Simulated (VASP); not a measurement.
BP: single point with PBE+D3(BJ)

BP, a slab with vacuum:

```
CELL_PARAMETERS angstrom
3.20598 0.00000 0.00000
-1.60299 2.77646 0.00000
0.00000 0.00000 17.50000
ATOMIC_POSITIONS crystal
B 0.33333 0.66667 0.25714
B 0.77778 0.22222 0.47314
P 0.66667 0.33333 0.25714
P 0.11111 0.88889 0.47314
```

This cell differs from its parent crystal: layers slid over each other.

* Program: VASP 6.6.1
* Task: single point
* Functional: PBE
* Dispersion: D3(BJ)
* Potentials or basis: VASP PAW PBE potentials, release 64 (B, P)
* Cutoff: 420 eV
* k mesh: 9 × 9 × 1
* Occupations: gaussian, width 0.05 eV
* Spin: no spin polarisation

```yaml
Largest_force: 0.054 eV/Å
Band_gap_on_the_k_mesh: 0.77 eV
Dispersion_energy_per_atom: -0.172 eV
```

Forces on the atoms (eV/Å):
```
B   -0.005  0.003 -0.002
B    0.005 -0.003 -0.021
P    0.013 -0.007  0.052
P   -0.013  0.008 -0.029
```

Levels at points of the mesh, in eV from the valence-band top:
```csv
k point,band 4,band 5,band 6,band 7,band 8,band 9,band 10,band 11,band 12,band 13
"(0.00, 0.00, 0.00)",-3.67,-1.72,-1.72,-1.64,-1.64,3.71,4.53,4.59,4.60,4.68
```

Wall time 74 s on 1 thread of Intel Xeon 8481C, on a shared host, peak memory 0.26 GiB.

Caveat: the cell differs from its parent crystal (layers slid over each other); semilocal functionals underestimate gaps, and a narrow one can read as zero.
